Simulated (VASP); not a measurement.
# Pt (P6_3/mmc) in VASP: single point with PBE

Aim: the single point of Pt with PBE.

Program: VASP 6.6.1. These are calculated values, not measurements. Logs are shortened: lines on timing, memory, paths and dates and some standing lists are left out, and cuts for length are marked.

## (1) The cell of the first run

It takes space group P6_3/mmc (No. 194, hexagonal). Conventional cell: a = 2.866 Å, b = 2.866 Å, c = 4.960 Å, α = 90.00°, β = 90.00°, γ = 120.00°. Pt (site symmetry -6m2) has 12 Pt at 2.87 to 2.98 Å within 3.8 Å.

This isn't the form of Pt at room conditions, which is fcc.

## (2) Single point, PBE, collinear spin (17.64 Å³/atom)

Contents of INCAR:

```
PREC = Accurate
ENCUT = 520
EDIFF = 1E-6
ISMEAR = -1
SIGMA = 0.05
LREAL = False
LASPH = True
NELM = 150
ALGO = Normal
ISIF = 2
LWAVE = False
LCHARG = False
ISPIN = 2
MAGMOM = 1 1
LORBIT = 11
LMAXMIX = 4
GGA = PE
NBANDS = 21
```

Contents of KPOINTS:

```
Automatic mesh
0
Gamma
  21 21 11
```

Contents of POSCAR:

```
Pt
1.0
    2.8660450705      0.0000000000      0.0000000000
   -1.4330225352      2.4820678394      0.0000000000
    0.0000000000      0.0000000000      4.9604450511
Pt
2
Direct
    0.3333333333      0.6666666667      0.2500000000
    0.6666666667      0.3333333333      0.7500000000
```

Potentials or basis: VASP PAW PBE potentials, release 64 (Pt).

Started as:

```console
cat potpaw_PBE.64/Pt/POTCAR > POTCAR
mpirun -np 1 vasp_std > vasp.out
```

OUTCAR:

```text
PREC = Accurate
   ENCUT = 520
   EDIFF = 1E-6
   ISMEAR = -1
   LREAL = False
   LASPH = True
   NELM = 150
   ISIF = 2
   ISPIN = 2
   LORBIT = 11
   GGA = PE

 ion  position               nearest neighbor table
   1  0.333  0.667  0.250-   2 2.98   2 2.98   2 2.98   2 2.98   2 2.98   2 2.98
   2  0.667  0.333  0.750-   1 2.98   1 2.98   1 2.98   1 2.98   1 2.98   1 2.98

  LATTYP: Found a hexagonal cell.
 ALAT       =     2.8660450705
 C/A-ratio  =     1.7307631000

  Lattice vectors:

 A1 = (   2.8660450705,   0.0000000000,   0.0000000000)
 A2 = (  -1.4330225352,   2.4820678394,   0.0000000000)
 A3 = (   0.0000000000,   0.0000000000,   4.9604450511)

Analysis of symmetry for initial positions (statically):
=====================================================================
 Subroutine PRICEL returns:
 Original cell was already a primitive cell.

 Routine SETGRP: Setting up the symmetry group for a
 hexagonal supercell.

 Subroutine GETGRP returns: Found 24 space group operations
 (whereof 12 operations were pure point group operations)
 out of a pool of 24 trial point group operations.

The static configuration has the point symmetry D_3d.
 The point group associated with its full space group is D_6h.

Analysis of symmetry for dynamics (positions and initial velocities):
=====================================================================
 Subroutine PRICEL returns:
 Original cell was already a primitive cell.

 Routine SETGRP: Setting up the symmetry group for a
 hexagonal supercell.

 Subroutine GETGRP returns: Found 24 space group operations
 (whereof 12 operations were pure point group operations)
 out of a pool of 24 trial point group operations.

The dynamic configuration has the point symmetry D_3d.
 The point group associated with its full space group is D_6h.

Analysis of structural, dynamic, and magnetic symmetry:
=====================================================================
 Subroutine PRICEL returns:
 Original cell was already a primitive cell.

 Routine SETGRP: Setting up the symmetry group for a
 hexagonal supercell.

 Subroutine GETGRP returns: Found 24 space group operations
 (whereof 12 operations were pure point group operations)
 out of a pool of 24 trial point group operations.

The overall configuration has the point symmetry D_3d.
 The point group associated with its full space group is D_6h.

 Subroutine INISYM returns: Found 24 space group operations
[... 111 lines left out ...]
   EFERMI =   0.00;   METHOD = LEGACY
   ISMEAR =    -1;   SIGMA  =   0.05  broadening in eV -4-tet -1-fermi 0-gaus
   EFERMI_NEDOS =   21; number of points for ismear=-14 and -15
   IALGO  =     38    algorithm
   IMIX   =      4    mixing-type and parameters
     AMIX     =   0.40;   BMIX     =  1.00
     AMIX_MAG =   1.60;   BMIX_MAG =  1.00
  volume/ion in A,a.u.               =      17.64       119.06
  Fermi-wavevector in a.u.,A,eV,Ry     =   1.354812  2.560224 24.973708  1.835516
  Thomas-Fermi vector in A             =   2.481952
   LORBIT       =     11    0 simple, 1 ext, 2 COOP (PROOUT), +10 PAW based schemes
   GGA     = PE    functional components
   LHFCALC =     F    Hartree Fock is set to
   AEXX    =    0.0000 exact exchange contribution
   IVDW    =     0    specifies the selected vdW correction
   LEPSILON=     F    determine dielectric tensor
   LRPA    =     F    only Hartree local field effects (RPA)
 spin polarized calculation
  energy-cutoff  :      520.00
  volume of cell :       35.29
 maximum number of plane-waves:       991
 NGX is ok and might be reduce to    24

 number of electron      20.0000003 magnetization      -0.0003783

 number of electron      20.0000003 magnetization       0.0000242

 Free energy of the ion-electron system (eV)
  ---------------------------------------------------
  ext. energy  EPLUGINS =         0.00000000
  ---------------------------------------------------
  free energy    TOTEN  =       -11.82193908 eV

  energy without entropy =      -11.78545701  energy(sigma->0) =      -11.80369804

 E-fermi :   8.4708     XC(G=0): -12.5583

 val. band max:        8.4664228327   @ k =   0.4286   0.0000   0.0000
 cond. band min:       8.4718559658   @ k =   0.4286   0.1429   0.4545
 fundamental gap:      0.0054331331
 Fermi energy:         8.4707658359

 spin component 1

 k-point     1 :       0.0000    0.0000    0.0000
  band No.  band energies     occupation
      1      -0.0787      1.00000
      2       2.4563      1.00000
      3       5.2203      1.00000
      4       5.6287      1.00000
      5       5.6287      1.00000
      6       5.9302      1.00000
[... 565 lines left out ...]
     20      28.2588      0.00000
     21      28.8613      0.00000

 [... further k-points ...]

 spin component 2

 k-point     1 :       0.0000    0.0000    0.0000
  band No.  band energies     occupation
      1      -0.0786      1.00000
      2       2.4564      1.00000
      3       5.2204      1.00000
      4       5.6287      1.00000
      5       5.6287      1.00000
      6       5.9302      1.00000
[... 565 lines left out ...]
     20      28.2588      0.00000
     21      28.8613      0.00000

 [... further k-points ...]
[... 5 lines left out ...]
  --------------------------------------------------------------------------------------
  -------------------------------------------------------------------------------------
  Total       -4.6772897     -4.6772897     -4.1433213     -0.0000000      0.0000000      0.0000000
  in kB     -212.3672492   -212.3672492   -188.1229956     -0.0000000      0.0000000      0.0000000
  external PRESSURE =    -204.2858313 kB  Pullay stress =       0.0000000 kB

 VOLUME and BASIS-vectors are now :
 -----------------------------------------------------------------------------
  energy-cutoff  :      520.00
  volume of cell :       35.29
      direct lattice vectors                 reciprocal lattice vectors
     2.866045070  0.000000000  0.000000000     0.348912866  0.201444937  0.000000000
    -1.433022535  2.482067839  0.000000000     0.000000000  0.402889874  0.000000000
     0.000000000  0.000000000  4.960445051     0.000000000  0.000000000  0.201594815

 POSITION                                       TOTAL-FORCE (eV/Angst)
 -----------------------------------------------------------------------------------
     -0.00000      1.65471      1.24011        -0.000000      0.000000      0.000000
      1.43302      0.82736      3.72033         0.000000     -0.000000      0.000000
 -----------------------------------------------------------------------------------
    total drift:                               -0.000000      0.000000     -0.000000

  FREE ENERGIE OF THE ION-ELECTRON SYSTEM (eV)
  ---------------------------------------------------
  free  energy   TOTEN  =       -11.8219390757 eV

  energy  without entropy=      -11.7854570140  energy(sigma->0) =      -11.80369804

 total charge

# of ion       s       p       d       tot
------------------------------------------
    1        0.565   0.437   7.960   8.962
    2        0.565   0.437   7.960   8.962
--------------------------------------------------
tot          1.131   0.873  15.920  17.924

 magnetization (x)

# of ion       s       p       d       tot
------------------------------------------
    1        0.000   0.000   0.000   0.000
    2        0.000   0.000   0.000   0.000
--------------------------------------------------
tot          0.000   0.000   0.000   0.000
```

OSZICAR:

```text
N       E                     dE             d eps       ncg     rms          rms(c)
DAV:   1     0.103221358202E+03    0.10322E+03   -0.99547E+03 24208   0.904E+02
DAV:   2    -0.100779555158E+02   -0.11330E+03   -0.10610E+03 27577   0.212E+02
DAV:   3    -0.124510248323E+02   -0.23731E+01   -0.23424E+01 28471   0.295E+01
DAV:   4    -0.124642952593E+02   -0.13270E-01   -0.13269E-01 27710   0.241E+00
DAV:   5    -0.124644561882E+02   -0.16093E-03   -0.16093E-03 28927   0.283E-01    0.121E+01
DAV:   6    -0.118467389919E+02    0.61772E+00   -0.10199E+00 26227   0.801E+00    0.653E+00
DAV:   7    -0.118206649283E+02    0.26074E-01   -0.85811E-02 28264   0.228E+00    0.330E+00
DAV:   8    -0.118201256984E+02    0.53923E-03   -0.33938E-03 27477   0.345E-01    0.157E+00
DAV:   9    -0.118209753844E+02   -0.84969E-03   -0.26919E-03 27336   0.323E-01    0.269E-01
DAV:  10    -0.118211567445E+02   -0.18136E-03   -0.70535E-05 27514   0.596E-02    0.170E-01
DAV:  11    -0.118218131850E+02   -0.65644E-03   -0.31059E-04 25352   0.124E-01    0.113E-01
DAV:  12    -0.118219165723E+02   -0.10339E-03   -0.88033E-05 27022   0.669E-02    0.347E-02
DAV:  13    -0.118219192622E+02   -0.26899E-05   -0.40704E-06 26887   0.128E-02    0.489E-02
DAV:  14    -0.118219390440E+02   -0.19782E-04   -0.37607E-05 24822   0.439E-02    0.610E-03
DAV:  15    -0.118219390757E+02   -0.31776E-07   -0.64785E-07 18231   0.542E-03
   1 F= -.11821939E+02 E0= -.11803698E+02  d E =-.364821E-01  mag=    -0.0000
```

Wall time 5.1 min (1 thread of Intel Xeon 8481C, shared host); peak memory 0.41 GiB.

What came out:

| Item | Value |
| --- | --- |
| Free energy | -11.8219 eV |
| Pressure | -20.4 GPa |
| Band gap on the k mesh | zero (filled and empty bands overlap) |
| Net moment | 0.00 μB per cell |
| Valence electrons inside the program's atomic spheres | Pt 8.96 |

Caveat: the cell stands under tension; spin-orbit coupling is left out, which moves the levels of the heavy elements.
